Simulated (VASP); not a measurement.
# SiC (P6_3mc) in VASP: a series of runs, part 2 of 2

VASP 6.6.1. Earlier steps stand in the parts before.

### Step 3. Electric field gradients, r2SCAN

Contents of POSCAR:

```
SiC
1.0
    3.0790000000      0.0000000000      0.0000000000
   -1.5395000000      2.6664922183      0.0000000000
    0.0000000000      0.0000000000     20.1460000000
Si C
8 8
Direct
    0.3333333333      0.6666666667      0.2501057640
    0.6666666667      0.3333333333      0.7501057640
    0.3333333333      0.6666666667      0.6250022523
    0.6666666667      0.3333333333      0.1250022523
    0.0000000000      0.0000000000      0.0000978164
    0.0000000000      0.0000000000      0.5000978164
    0.3333333333      0.6666666667      0.8751755882
    0.6666666667      0.3333333333      0.3751755882
    0.3333333333      0.6666666667      0.9689114644
    0.6666666667      0.3333333333      0.4689114644
    0.0000000000      0.0000000000      0.0938682989
    0.0000000000      0.0000000000      0.5938682989
    0.3333333333      0.6666666667      0.3441204739
    0.6666666667      0.3333333333      0.8441204739
    0.3333333333      0.6666666667      0.7187183419
    0.6666666667      0.3333333333      0.2187183419
```

Contents of INCAR.step1:

```
  PREC = Accurate
  ENCUT = 520
  ISMEAR = -1
  SIGMA = 0.02
  LREAL = Auto
  LASPH = True
  NELM = 100
  NBANDS = 46
  GGA = PE
  ALGO = Normal
  EDIFF = 1E-4
  LWAVE = True
  LCHARG = False
```

Contents of INCAR.step2:

```
  PREC = Accurate
  ENCUT = 520
  EDIFF = 1E-8
  ISMEAR = -1
  SIGMA = 0.02
  LREAL = Auto
  LASPH = True
  NELM = 100
  ALGO = Normal
  ISIF = 2
  LWAVE = False
  LCHARG = False
  METAGGA = R2SCAN
  LMIXTAU = True
  LEFG = True
  NBANDS = 46
  ISTART = 1
```

Contents of KPOINTS:

```
Automatic mesh
0
Gamma
  10 10 2
```

Potentials or basis: VASP PAW PBE potentials, release 64 (Si, C).

On the command line:

```console
$ cat potpaw_PBE.64/Si/POTCAR potpaw_PBE.64/C/POTCAR > POTCAR
$ cp INCAR.step1 INCAR
$ mpirun -np 1 vasp_std > vasp.out
$ cp INCAR.step2 INCAR
$ mpirun -np 1 vasp_std > vasp.out
```

OUTCAR:

```text
PREC = Accurate
   ENCUT = 520
   EDIFF = 1E-8
   ISMEAR = -1
   LREAL = Auto
   LASPH = True
   NELM = 100
   ISIF = 2
   METAGGA = R2SCAN
   ISTART = 1

 ion  position               nearest neighbor table
   1  0.333  0.667  0.250-  16 1.89  16 1.89  16 1.89  13 1.89   8 3.08   8 3.08   8 3.08   4 3.08
                             4 3.08   4 3.08
   2  0.667  0.333  0.750-  15 1.89  15 1.89  15 1.89  14 1.89   7 3.08   7 3.08   7 3.08   3 3.08
                             3 3.08   3 3.08
   3  0.333  0.667  0.625-  12 1.89  12 1.89  12 1.89  15 1.89   6 3.08   6 3.08   6 3.08   2 3.08
                             2 3.08   2 3.08
   4  0.667  0.333  0.125-  11 1.89  11 1.89  11 1.89  16 1.89   5 3.08   5 3.08   5 3.08   1 3.08
                             1 3.08   1 3.08
   5  0.000  0.000  0.000-   9 1.89   9 1.89   9 1.89  11 1.89   4 3.08   4 3.08   4 3.08   7 3.08
                             7 3.08   7 3.08
   6  0.000  0.000  0.500-  10 1.89  10 1.89  10 1.89  12 1.89   3 3.08   3 3.08   3 3.08   8 3.08
                             8 3.08   8 3.08
   7  0.333  0.667  0.875-  14 1.88  14 1.88  14 1.88   9 1.89   5 3.08   5 3.08   5 3.08   2 3.08
                             2 3.08   2 3.08
   8  0.667  0.333  0.375-  13 1.88  13 1.88  13 1.88  10 1.89   6 3.08   6 3.08   6 3.08   1 3.08
                             1 3.08   1 3.08
   9  0.333  0.667  0.969-   5 1.89   5 1.89   5 1.89   7 1.89
  10  0.667  0.333  0.469-   6 1.89   6 1.89   6 1.89   8 1.89
  11  0.000  0.000  0.094-   4 1.89   4 1.89   4 1.89   5 1.89
  12  0.000  0.000  0.594-   3 1.89   3 1.89   3 1.89   6 1.89
  13  0.333  0.667  0.344-   8 1.88   8 1.88   8 1.88   1 1.89
  14  0.667  0.333  0.844-   7 1.88   7 1.88   7 1.88   2 1.89
  15  0.333  0.667  0.719-   2 1.89   2 1.89   2 1.89   3 1.89
  16  0.667  0.333  0.219-   1 1.89   1 1.89   1 1.89   4 1.89

  LATTYP: Found a hexagonal cell.
 ALAT       =     3.0790000000
 C/A-ratio  =     6.5430334524

  Lattice vectors:

 A1 = (   3.0790000000,   0.0000000000,   0.0000000000)
 A2 = (  -1.5395000000,   2.6664922183,   0.0000000000)
 A3 = (   0.0000000000,   0.0000000000,  20.1460000000)

Analysis of symmetry for initial positions (statically):
=====================================================================
 Subroutine PRICEL returns:
 Original cell was already a primitive cell.

 Routine SETGRP: Setting up the symmetry group for a
 hexagonal supercell.

 Subroutine GETGRP returns: Found 12 space group operations
 (whereof  6 operations were pure point group operations)
 out of a pool of 24 trial point group operations.

The static configuration has the point symmetry C_3v.
 The point group associated with its full space group is C_6v.

Analysis of symmetry for dynamics (positions and initial velocities):
=====================================================================
 Subroutine PRICEL returns:
 Original cell was already a primitive cell.

 Routine SETGRP: Setting up the symmetry group for a
 hexagonal supercell.

 Subroutine GETGRP returns: Found 12 space group operations
 (whereof  6 operations were pure point group operations)
 out of a pool of 24 trial point group operations.

The dynamic configuration has the point symmetry C_3v.
 The point group associated with its full space group is C_6v.

[... 166 lines left out ...]
 Free energy of the ion-electron system (eV)
  ---------------------------------------------------
  ext. energy  EPLUGINS =         0.00000000
  ---------------------------------------------------
  free energy    TOTEN  =      -154.62550194 eV

  energy without entropy =     -154.62550194  energy(sigma->0) =     -154.62550194

 E-fermi :   8.4230     XC(G=0): -11.9365

 val. band max:        8.0293237507   @ k =   0.0000   0.0000   0.0000
 cond. band min:      10.1708061853   @ k =   0.5000   0.0000   0.0000
 fundamental gap:      2.1414824346
 Fermi energy:         8.4230375733

 k-point     1 :       0.0000    0.0000    0.0000
  band No.  band energies     occupation
      1      -8.2007      2.00000
      2      -7.9043      2.00000
      3      -7.8652      2.00000
      4      -6.9735      2.00000
      5      -6.9553      2.00000
      6      -5.5963      2.00000
[... 1117 lines left out ...]
     43      15.1450      0.00000
     44      15.1450      0.00000

 [... further k-points ...]

 [bands above 44 left out]

------------------------ aborting loop because EDIFF is reached ----------------------------------------

  FORCE on cell =-STRESS in cart. coord.  units (eV):
  Direction    XX          YY          ZZ          XY          YZ          ZX
  --------------------------------------------------------------------------------------
  -------------------------------------------------------------------------------------
  Total       -0.1870118     -0.1870118     -0.4827696      0.0000000      0.0000000      0.0000000
  in kB       -1.8115101     -1.8115101     -4.6764000      0.0000000      0.0000000      0.0000000
  external PRESSURE =      -2.7664734 kB  Pullay stress =       0.0000000 kB

 VOLUME and BASIS-vectors are now :
 -----------------------------------------------------------------------------
  energy-cutoff  :      520.00
  volume of cell :      165.40
      direct lattice vectors                 reciprocal lattice vectors
     3.079000000  0.000000000  0.000000000     0.324780773  0.187512267  0.000000000
    -1.539500000  2.666492218  0.000000000     0.000000000  0.375024533  0.000000000
     0.000000000  0.000000000 20.146000000     0.000000000  0.000000000  0.049637645

 POSITION                                       TOTAL-FORCE (eV/Angst)
 -----------------------------------------------------------------------------------
     -0.00000      1.77766      5.03863        -0.000000      0.000000      0.000225
      1.53950      0.88883     15.11163        -0.000000      0.000000      0.000225
     -0.00000      1.77766     12.59130        -0.000000     -0.000000      0.000164
      1.53950      0.88883      2.51830         0.000000     -0.000000      0.000164
      0.00000      0.00000      0.00197        -0.000000      0.000000      0.001041
      0.00000      0.00000     10.07497         0.000000      0.000000      0.001041
[... 8 lines left out ...]
     -0.00000      1.77766     14.47930         0.000000      0.000000      0.005693
      1.53950      0.88883      4.40630        -0.000000      0.000000      0.005693
 -----------------------------------------------------------------------------------
    total drift:                               -0.000000     -0.000000     -0.000039

  FREE ENERGIE OF THE ION-ELECTRON SYSTEM (eV)
  ---------------------------------------------------
  free  energy   TOTEN  =      -154.6255019427 eV

  energy  without entropy=     -154.6255019427  energy(sigma->0) =     -154.62550194

 Electric field gradients (V/A^2)
---------------------------------------------------------------------
 ion       V_xx      V_yy      V_zz      V_xy      V_xz      V_yz
---------------------------------------------------------------------
   1       0.348     0.348    -0.696    -0.000    -0.000     0.000
   2       0.348     0.348    -0.696    -0.000     0.000    -0.000
   3      -0.844    -0.844     1.688    -0.000    -0.000     0.000
   4      -0.844    -0.844     1.688    -0.000     0.000    -0.000
   5      -0.668    -0.668     1.336    -0.000     0.000    -0.000
   6      -0.668    -0.668     1.336    -0.000    -0.000     0.000
[... 8 lines left out ...]
  15      -0.228    -0.228     0.456    -0.000     0.000    -0.000
  16      -0.228    -0.228     0.456    -0.000    -0.000     0.000
---------------------------------------------------------------------

 Electric field gradients after diagonalization (V/A^2)
 (convention: |V_zz| > |V_xx| > |V_yy|)
----------------------------------------------------------------------
 ion       V_xx      V_yy      V_zz     asymmetry (V_yy - V_xx)/ V_zz
----------------------------------------------------------------------
   1       0.348     0.348    -0.696       0.000
   2       0.348     0.348    -0.696       0.000
   3      -0.844    -0.844     1.688       0.000
   4      -0.844    -0.844     1.688       0.000
   5      -0.668    -0.668     1.336       0.000
   6      -0.668    -0.668     1.336       0.000
[... 8 lines left out ...]
  15      -0.228    -0.228     0.456       0.001
  16      -0.228    -0.228     0.456       0.001
----------------------------------------------------------------------

           NMR quadrupolar parameters

 Cq : quadrupolar parameter    Cq=e*Q*V_zz/h
 eta: asymmetry parameters     (V_yy - V_xx)/ V_zz
 Q  : nuclear electric quadrupole moment in mb (millibarn)
----------------------------------------------------------------------
 ion       Cq(MHz)       eta       Q (mb)
----------------------------------------------------------------------
   1      -0.002       0.000       1.000
   2      -0.002       0.000       1.000
   3       0.004       0.000       1.000
   4       0.004       0.000       1.000
   5       0.003       0.000       1.000
   6       0.003       0.000       1.000
[... 8 lines left out ...]
  15       0.001       0.001       1.000
  16       0.001       0.001       1.000
----------------------------------------------------------------------
```

Wall time 17 min (1 thread of Intel Xeon 6975P-C, shared host); peak memory 0.38 GiB.

What came out:

| Property | Result |
| --- | --- |
| Free energy | -154.6255 eV |
| Pressure | -0.3 GPa |
| Largest force | 0.013 eV/Å |
| Band gap on the k mesh | 2.14 eV (least direct gap 3.29 eV) |
| Largest electric field gradient by atom | Si -0.7, +1.7, +1.3, +2.4 (each value once); C +0.2, +2.2, +0.5 (each value once) V/Å² |

Forces on the atoms (eV/Å):
```
Si   0.000  0.000  0.000
Si   0.000  0.000  0.000
Si   0.000  0.000  0.000
Si   0.000  0.000  0.000
Si   0.000  0.000  0.001
Si   0.000  0.000  0.001
Si   0.000  0.000  0.011
Si   0.000  0.000  0.011
C    0.000  0.000 -0.002
C    0.000  0.000 -0.002
C    0.000  0.000 -0.003
C    0.000  0.000 -0.003
C    0.000  0.000 -0.013
C    0.000  0.000 -0.013
C    0.000  0.000  0.006
C    0.000  0.000  0.006
```

Electric field gradients, principal values (V/Å²):
| atom | least | middle | greatest (by size) |
| --- | --- | --- | --- |
| 1 Si | 0.348 | 0.348 | -0.696 |
| 2 Si | 0.348 | 0.348 | -0.696 |
| 3 Si | -0.844 | -0.844 | 1.688 |
| 4 Si | -0.844 | -0.844 | 1.688 |
| 5 Si | -0.668 | -0.668 | 1.336 |
| 6 Si | -0.668 | -0.668 | 1.336 |
| 7 Si | -1.212 | -1.212 | 2.425 |
| 8 Si | -1.212 | -1.212 | 2.425 |
| 9 C | -0.095 | -0.095 | 0.190 |
| 10 C | -0.095 | -0.095 | 0.190 |
| 11 C | -0.099 | -0.099 | 0.199 |
| 12 C | -0.099 | -0.099 | 0.199 |
| 13 C | -1.121 | -1.121 | 2.242 |
| 14 C | -1.121 | -1.121 | 2.242 |
| 15 C | -0.228 | -0.228 | 0.456 |
| 16 C | -0.228 | -0.228 | 0.456 |

Caveat: without QUAD_EFG the Cq values of the log hold for a quadrupole moment of 1 mb, not for the nuclei; the PAW data sets were made with another functional, which shifts forces and pressure a little. A k mesh can miss the band edges.
